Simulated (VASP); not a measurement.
Here is a VASP 6.6.1 calculation.

Contents of INCAR:

```
SYSTEM = HfC
PREC = Accurate ; ENCUT = 520
EDIFF = 1E-6 ; ISMEAR = 0
SIGMA = 0.05 ; LREAL = .False.
LASPH = .True. ; NELM = 80
ALGO = Normal ; ISIF = 2
LWAVE = .False. ; LCHARG = .False.
GGA = PE ; NBANDS = 14
```

The input KPOINTS:

```
Automatic mesh
0
Gamma
  12 12 12
  0 0 0
```

Contents of POSCAR:

```
HfC
1.0
    0.0000000000      2.5221072291      2.5221072291
    2.5221072291      0.0000000000      2.5221072291
    2.5221072291      2.5221072291      0.0000000000
Hf C
1 1
Direct
    0.0000000000      0.0000000000      0.0000000000
    0.2896493848      0.2103506152      0.2896493848
```

Potentials or basis: VASP PAW PBE potentials, release 64 (Hf_pv, C).

Launch:

```sh
$ cat potpaw_PBE.64/Hf_pv/POTCAR potpaw_PBE.64/C/POTCAR > POTCAR
$ mpirun -np 1 vasp_std > vasp.out
```

Estimate the pressure.

2.6 GPa.

Estimate the largest force.

2.458 eV/Å.

Estimate the band gap on the k mesh.

0.05 eV (least direct gap 0.15 eV).

Stress tensor (GPa, compression positive):
```
  4.16   0.00 -11.00
  0.00  -0.56   0.00
-11.00   0.00   4.16
```

Caveat: the cell differs from its parent crystal (atom 2 (C) moved 0.2 Å along y); spin-orbit coupling is left out, which moves the levels of the heavy elements; forces of over 1 eV/Å act on the atoms, so gaps and moduli don't describe the material at rest. A k mesh can miss the band edges.

Time and hardware: the PBE single point behind this (2 atoms in its input) needed 48 s of wall time on one MPI rank of Intel Xeon 6975P-C (Granite Rapids). The host was shared with other jobs.
